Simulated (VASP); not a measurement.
# Cr (P6_3/mmc) in VASP: notebook

The runs below take Cr through single point, with RPBE.

Program: VASP 6.6.1. These are calculated values, not measurements. Logs are shortened: lines on timing, memory, paths and dates and some standing lists are left out, and cuts for length are marked.

## (1) The cell of the first run

The structure is hexagonal, space group P6_3/mmc (No. 194). Conventional cell: a = 2.473 Å, b = 2.473 Å, c = 4.418 Å, α = 90.00°, β = 90.00°, γ = 120.00°. Within 3.3 Å of Cr (site symmetry -6m2) lie 12 Cr at 2.47 to 2.63 Å.

## (2) Single point, RPBE (volume scaled by 0.96)

Input file INCAR:

```
SYSTEM = Cr
  PREC = Accurate
  ENCUT = 520
  EDIFF = 1E-6
  ISMEAR = -1
  SIGMA = 0.1
  LREAL = .FALSE.
  LASPH = .TRUE.
  NELM = 100
  ALGO = Normal
  ISIF = 2
  LWAVE = .FALSE.
  LCHARG = .FALSE.
  GGA = RP
  NBANDS = 19
```

Input file KPOINTS:

```
regular mesh
0
G
  16 16 8
  0 0 0
```

Input file POSCAR:

```
Cr
1.0
    2.4730222662      0.0000000000      0.0000000000
   -1.2365111331      2.1417001067      0.0000000000
    0.0000000000      0.0000000000      4.4176979980
Cr
2
Direct
    0.3333333333      0.6666666667      0.2500000000
    0.6666666667      0.3333333333      0.7500000000
```

Potentials or basis: VASP PAW PBE potentials, release 64 (Cr_pv).

Launch:

```sh
> cat potpaw_PBE.64/Cr_pv/POTCAR > POTCAR
> mpirun -np 1 vasp_std > vasp.out
```

OUTCAR:

```text
SYSTEM = Cr
   PREC = Accurate
   ENCUT = 520
   EDIFF = 1E-6
   ISMEAR = -1
   LREAL = .FALSE.
   LASPH = .TRUE.
   NELM = 100
   ISIF = 2
   GGA = RP

 ion  position               nearest neighbor table
   1  0.333  0.667  0.250-   2 2.63   2 2.63   2 2.63   2 2.63   2 2.63   2 2.63
   2  0.667  0.333  0.750-   1 2.63   1 2.63   1 2.63   1 2.63   1 2.63   1 2.63

  LATTYP: Found a hexagonal cell.
 ALAT       =     2.4730222662
 C/A-ratio  =     1.7863559331

  Lattice vectors:

 A1 = (   2.4730222662,   0.0000000000,   0.0000000000)
 A2 = (  -1.2365111331,   2.1417001067,   0.0000000000)
 A3 = (   0.0000000000,   0.0000000000,   4.4176979980)

Analysis of symmetry for initial positions (statically):
=====================================================================
 Subroutine PRICEL returns:
 Original cell was already a primitive cell.

 Routine SETGRP: Setting up the symmetry group for a
 hexagonal supercell.

 Subroutine GETGRP returns: Found 24 space group operations
 (whereof 12 operations were pure point group operations)
 out of a pool of 24 trial point group operations.

The static configuration has the point symmetry D_3d.
 The point group associated with its full space group is D_6h.

Analysis of symmetry for dynamics (positions and initial velocities):
=====================================================================
 Subroutine PRICEL returns:
 Original cell was already a primitive cell.

 Routine SETGRP: Setting up the symmetry group for a
 hexagonal supercell.

 Subroutine GETGRP returns: Found 24 space group operations
 (whereof 12 operations were pure point group operations)
 out of a pool of 24 trial point group operations.

The dynamic configuration has the point symmetry D_3d.
 The point group associated with its full space group is D_6h.

 Subroutine INISYM returns: Found 24 space group operations
 (whereof 12 operations are pure point group operations),
 and found     1 'primitive' translations

----------------------------------------------------------------------------------------

                                     Primitive cell

  volume of cell :      23.3982

  direct lattice vectors                    reciprocal lattice vectors
     2.473022266  0.000000000  0.000000000     0.404363525  0.233459390  0.000000000
    -1.236511133  2.141700107  0.000000000     0.000000000  0.466918780  0.000000000
     0.000000000  0.000000000  4.417697998     0.000000000  0.000000000  0.226362237

  length of vectors
     2.473022266  2.473022266  4.417697998     0.466918780  0.466918780  0.226362237

  position of ions in fractional coordinates (direct lattice)
     0.333333333  0.666666667  0.250000000
     0.666666667  0.333333333  0.750000000

  ion indices of the primitive-cell ions
   primitive index   ion index
                 1           1
                 2           2

----------------------------------------------------------------------------------------

 KPOINTS: regular mesh

Automatic generation of k-mesh.
 Grid dimensions read from file:
 generate k-points for:   16   16    8

 Generating k-lattice:

  Cartesian coordinates                     Fractional coordinates (reciprocal lattice)
     0.025272720  0.014591212  0.000000000     0.062500000  0.000000000  0.000000000
     0.000000000  0.029182424  0.000000000     0.000000000  0.062500000  0.000000000
     0.000000000  0.000000000  0.028295280     0.000000000  0.000000000  0.125000000

  Length of vectors
     0.029182424  0.029182424  0.028295280

  Shift w.r.t. Gamma in fractional coordinates (k-lattice)
     0.000000000  0.000000000  0.000000000

 Subroutine IBZKPT returns following result:
 ===========================================

 Found    150 irreducible k-points:

 Following reciprocal coordinates:
            Coordinates               Weight
  0.000000  0.000000  0.000000      1.000000
  0.062500  0.000000  0.000000      6.000000
  0.125000  0.000000  0.000000      6.000000
  0.187500  0.000000  0.000000      6.000000
  0.250000  0.000000  0.000000      6.000000
  0.312500 -0.000000  0.000000      6.000000
[... 16 lines left out ...]
  0.187500  0.187500  0.000000      6.000000
  0.250000  0.187500  0.000000     12.000000
 [... further k-points ...]
   k-points           NKPTS =    150   k-points in BZ     NKDIM =    150   number of bands    NBANDS=     19
   number of dos      NEDOS =    301   number of ions     NIONS =      2
   total plane-waves  NPLWV =  11664
   dimension x,y,z NGX =    18 NGY =   18 NGZ =   36
   dimension x,y,z NGXF=    36 NGYF=   36 NGZF=   72
   ions per type =               2
   NGX,Y,Z   is equivalent  to a cutoff of  12.10, 12.10, 13.55 a.u.
   NGXF,Y,Z  is equivalent  to a cutoff of  24.20, 24.20, 27.09 a.u.
 SYSTEM =  Cr
   PREC   = accura    normal or accurate (medium, high low for compatibility)
   ISTART =      0    job   : 0-new  1-cont  2-samecut
   ICHARG =      2    charge: 1-file 2-atom 10-const
   ISPIN  =      1    spin polarized calculation?
   LNONCOLLINEAR =      F non collinear calculations
   LSORBIT =      F    spin-orbit coupling
   LASPH  =      T    aspherical Exc in radial PAW
   ENCUT  =  520.0 eV  38.22 Ry    6.18 a.u.   4.60  4.60  8.21*2*pi/ulx,y,z
   NELM   =    100;   NELMIN=  2; NELMDL= -5     # of ELM steps
   EDIFF  = 0.1E-05   stopping-criterion for ELM
   LREAL  =      F    real-space projection
[... 7 lines left out ...]
   TEBEG  =    0.0;   TEEND  =   0.0 temperature during run
   PSTRESS=    0.0 pullay stress
   NELECT =      24.0000    total number of electrons
   NUPDOWN=      -1.0000    fix difference up-down
   EMIN   =  10.00;   EMAX   =-10.00  energy-range for DOS
   EFERMI =   0.00;   METHOD = LEGACY
   ISMEAR =    -1;   SIGMA  =   0.10  broadening in eV -4-tet -1-fermi 0-gaus
   EFERMI_NEDOS =   21; number of points for ismear=-14 and -15
   IALGO  =     38    algorithm
   IMIX   =      4    mixing-type and parameters
     AMIX     =   0.40;   BMIX     =  1.00
     AMIX_MAG =   1.60;   BMIX_MAG =  1.00
  volume/ion in A,a.u.               =      11.70        78.95
  Fermi-wavevector in a.u.,A,eV,Ry     =   1.651015  3.119966 37.087446  2.725850
  Thomas-Fermi vector in A             =   2.739866
   LORBIT       =      0    0 simple, 1 ext, 2 COOP (PROOUT), +10 PAW based schemes
   GGA     = RP    functional components
   LHFCALC =     F    Hartree Fock is set to
   AEXX    =    0.0000 exact exchange contribution
   IVDW    =     0    specifies the selected vdW correction
   LEPSILON=     F    determine dielectric tensor
   LRPA    =     F    only Hartree local field effects (RPA)
 non-spin polarized calculation
  energy-cutoff  :      520.00
  volume of cell :       23.40
 maximum number of plane-waves:       648
   NGX =  9   NGY =  9   NGZ = 17

 number of electron      23.9999992 magnetization

 Free energy of the ion-electron system (eV)
  ---------------------------------------------------
  ext. energy  EPLUGINS =         0.00000000
  ---------------------------------------------------
  free energy    TOTEN  =       -17.20553998 eV

  energy without entropy =      -17.10108641  energy(sigma->0) =      -17.15331320

 E-fermi :  10.7505     XC(G=0): -13.4604

 val. band max:       10.7501602532   @ k =   0.3750   0.0000   0.0000
 cond. band min:      10.7505611924   @ k =   0.3125  -0.0000   0.3750
 fundamental gap:      0.0004009392
 Fermi energy:        10.7505474881

 k-point     1 :       0.0000    0.0000    0.0000
  band No.  band energies     occupation
      1     -32.5886      2.00000
      2     -31.8846      2.00000
      3     -31.7277      2.00000
      4     -31.7277      2.00000
      5     -31.6604      2.00000
      6     -31.6604      2.00000
[... 11 lines left out ...]
     18      12.9902      0.00000
     19      18.2360      0.00000

 k-point     2 :       0.0625    0.0000    0.0000
  band No.  band energies     occupation
      1     -32.5774      2.00000
      2     -31.8856      2.00000
      3     -31.7617      2.00000
      4     -31.7369      2.00000
      5     -31.6952      2.00000
      6     -31.6666      2.00000
[... 11 lines left out ...]
     18      13.4357      0.00000
     19      18.2361      0.00000

 k-point     3 :       0.1250    0.0000    0.0000
  band No.  band energies     occupation
      1     -32.5447      2.00000
      2     -31.8892      2.00000
      3     -31.8586      2.00000
      4     -31.7930      2.00000
      5     -31.7628      2.00000
      6     -31.6845      2.00000
[... 11 lines left out ...]
     18      14.3927      0.00000
     19      18.2365      0.00000

 k-point     4 :       0.1875    0.0000    0.0000
  band No.  band energies     occupation
      1     -32.4938      2.00000
      2     -32.0037      2.00000
      3     -31.9362      2.00000
      4     -31.8965      2.00000
      5     -31.8008      2.00000
      6     -31.7118      2.00000
[... 11 lines left out ...]
     18      15.5496      0.00000
     19      18.2381      0.00000

 k-point     5 :       0.2500    0.0000    0.0000
  band No.  band energies     occupation
      1     -32.4297      2.00000
      2     -32.1744      2.00000
      3     -32.1009      2.00000
      4     -31.9090      2.00000
      5     -31.8446      2.00000
      6     -31.7446      2.00000
[... 11 lines left out ...]
     18      16.8092      0.00000
     19      18.2420      0.00000

 k-point     6 :       0.3125   -0.0000    0.0000
  band No.  band energies     occupation
      1     -32.3589      2.00000
      2     -32.3442      2.00000
      3     -32.2616      2.00000
      4     -31.9280      2.00000
      5     -31.8877      2.00000
      6     -31.7778      2.00000
[... 11 lines left out ...]
     18      18.1249      0.00000
     19      18.2485      0.00000

 k-point     7 :       0.3750    0.0000    0.0000
  band No.  band energies     occupation
      1     -32.4871      2.00000
      2     -32.3953      2.00000
      3     -32.2900      2.00000
      4     -31.9528      2.00000
      5     -31.9237      2.00000
      6     -31.8061      2.00000
[... 11 lines left out ...]
     18      18.2558      0.00000
     19      18.2678      0.00000

 k-point     8 :       0.4375   -0.0000    0.0000
  band No.  band energies     occupation
      1     -32.5819      2.00000
      2     -32.4835      2.00000
      3     -32.2348      2.00000
      4     -31.9785      2.00000
      5     -31.9475      2.00000
      6     -31.8251      2.00000
[... 256 lines left out ...]
 k-point    20 :       0.3125    0.1250    0.0000
  band No.  band energies     occupation
      1     -32.4622      2.00000
      2     -32.3833      2.00000
      3     -32.2689      2.00000
      4     -31.9881      2.00000
      5     -31.9614      2.00000
      6     -31.8820      2.00000
[... 11 lines left out ...]
     18      18.2588      0.00000
     19      18.2684      0.00000

 k-point    21 :       0.3750    0.1250    0.0000
  band No.  band energies     occupation
      1     -32.5442      2.00000
      2     -32.4506      2.00000
      3     -32.2141      2.00000
      4     -32.0232      2.00000
      5     -31.9889      2.00000
      6     -31.9074      2.00000
[... 11 lines left out ...]
     18      18.2396      0.00000
     19      18.2646      0.00000

 k-point    22 :       0.4375    0.1250    0.0000
  band No.  band energies     occupation
      1     -32.5728      2.00000
      2     -32.4741      2.00000
      3     -32.1907      2.00000
      4     -32.0355      2.00000
      5     -32.0027      2.00000
      6     -31.9164      2.00000
[... 11 lines left out ...]
     18      17.5811      0.00000
     19      18.2653      0.00000

 k-point    23 :       0.1875    0.1875    0.0000
  band No.  band energies     occupation
      1     -32.3420      2.00000
      2     -32.2873      2.00000
      3     -32.2768      2.00000
      4     -31.9395      2.00000
      5     -31.9330      2.00000
      6     -31.8664      2.00000
[... 11 lines left out ...]
     18      18.2534      0.00000
     19      18.2705      0.00000

 k-point    24 :       0.2500    0.1875    0.0000
  band No.  band energies     occupation
      1     -32.3944      2.00000
      2     -32.3511      2.00000
      3     -32.2767      2.00000
      4     -32.0129      2.00000
      5     -31.9576      2.00000
      6     -31.9303      2.00000
[... 11 lines left out ...]
     18      18.2584      0.00000
     19      18.2694      0.00000

 [... further k-points ...]

------------------------ aborting loop because EDIFF is reached ----------------------------------------

  FORCE on cell =-STRESS in cart. coord.  units (eV):
  Direction    XX          YY          ZZ          XY          YZ          ZX
  --------------------------------------------------------------------------------------
  -------------------------------------------------------------------------------------
  Total        1.4280232      1.4280232      1.2972223      0.0000000     -0.0000000      0.0000000
  in kB       97.7829533     97.7829533     88.8264413      0.0000000     -0.0000000      0.0000000
  external PRESSURE =      94.7974493 kB  Pullay stress =       0.0000000 kB

 VOLUME and BASIS-vectors are now :
 -----------------------------------------------------------------------------
  energy-cutoff  :      520.00
  volume of cell :       23.40
      direct lattice vectors                 reciprocal lattice vectors
     2.473022266  0.000000000  0.000000000     0.404363525  0.233459390  0.000000000
    -1.236511133  2.141700107  0.000000000     0.000000000  0.466918780  0.000000000
     0.000000000  0.000000000  4.417697998     0.000000000  0.000000000  0.226362237

 POSITION                                       TOTAL-FORCE (eV/Angst)
 -----------------------------------------------------------------------------------
     -0.00000      1.42780      1.10442        -0.000000     -0.000000      0.000000
      1.23651      0.71390      3.31327         0.000000      0.000000      0.000000
 -----------------------------------------------------------------------------------
    total drift:                               -0.000000      0.000000     -0.000000

  FREE ENERGIE OF THE ION-ELECTRON SYSTEM (eV)
  ---------------------------------------------------
  free  energy   TOTEN  =       -17.2055399848 eV

  energy  without entropy=      -17.1010864102  energy(sigma->0) =      -17.15331320
```

Wall time 46 s (1 thread of Intel Xeon Platinum 8375C at 2.90GHz (Ice Lake), shared host); peak memory 0.17 GiB.

What came out:

- Free energy: -17.2055 eV
- Pressure: 9.5 GPa
- Band gap on the k mesh: zero (band 12 reaches 11.73 eV, above the bottom of band 13 at 10.41 eV)

Stress tensor (GPa, compression positive):
```
9.78 0.00 0.00
0.00 9.78 0.00
0.00 0.00 8.88
```

Caveat: the cell differs from its parent crystal (volume scaled by 0.96); the PAW data sets were made with another functional, which shifts forces and pressure a little; the run has no spin polarisation.

## (3) Single point, RPBE

This run uses another cell than the first one, of 12.19 Å³/atom, 1.042 times its volume.

Input file INCAR:

```
SYSTEM = Cr
PREC = Accurate
ENCUT = 520
EDIFF = 1E-6
ISMEAR = -1
SIGMA = 0.1
LREAL = .FALSE.
LASPH = .TRUE.
NELM = 60
ALGO = Normal
ISIF = 2
LWAVE = .FALSE.
LCHARG = .TRUE.
GGA = RP
LELF = .TRUE.
LVHAR = .TRUE.
NBANDS = 19
```

Input file KPOINTS:

```
Automatic mesh
0
G
  16 16 8
  0 0 0
```

Input file POSCAR:

```
Cr
1.0
    2.5069034938      0.0000000000      0.0000000000
   -1.2534517469      2.1710421105      0.0000000000
    0.0000000000      0.0000000000      4.4782219299
Cr
2
Direct
    0.3333333333      0.6666666667      0.2500000000
    0.6666666667      0.3333333333      0.7500000000
```

Potentials or basis: VASP PAW PBE potentials, release 64 (Cr_pv).

Launch:

```sh
> cat potpaw_PBE.64/Cr_pv/POTCAR > POTCAR
> mpirun -np 1 vasp_std > vasp.out
```

It took 57 s on 1 thread of Intel Xeon Platinum 8375C at 2.90GHz (Ice Lake), shared host; peak memory 0.17 GiB.

It converged, with:

- Free energy: -17.2330 eV
- Pressure: -0.3 GPa
- Band gap on the k mesh: zero (band 12 reaches 11.12 eV, above the bottom of band 13 at 9.88 eV)

Stress tensor (GPa, compression positive):
```
-0.33  0.00  0.00
 0.00 -0.33  0.00
 0.00  0.00 -0.22
```

Levels at points of the mesh, in eV from the Fermi level:
| k point | band 10 | band 11 | band 12 | band 13 | band 14 | band 15 |
| --- | --- | --- | --- | --- | --- | --- |
| (0.00, 0.00, 0.00) | -0.33 | -0.33 | -0.29 | -0.01 | -0.01 | 1.04 |
| (0.50, 0.00, 0.00) | -0.89 | -0.62 | -0.28 | -0.13 | 2.22 | 2.71 |
| (0.00, 0.00, 0.50) | -1.56 | -0.31 | -0.31 | -0.31 | -0.31 | 1.74 |
| (0.50, 0.00, 0.50) | -2.38 | 0.92 | 0.92 | 1.22 | 1.22 | 2.78 |

Caveat: the PAW data sets were made with another functional, which shifts forces and pressure a little; the run has no spin polarisation.

(Part 1 of 3 ends here.)
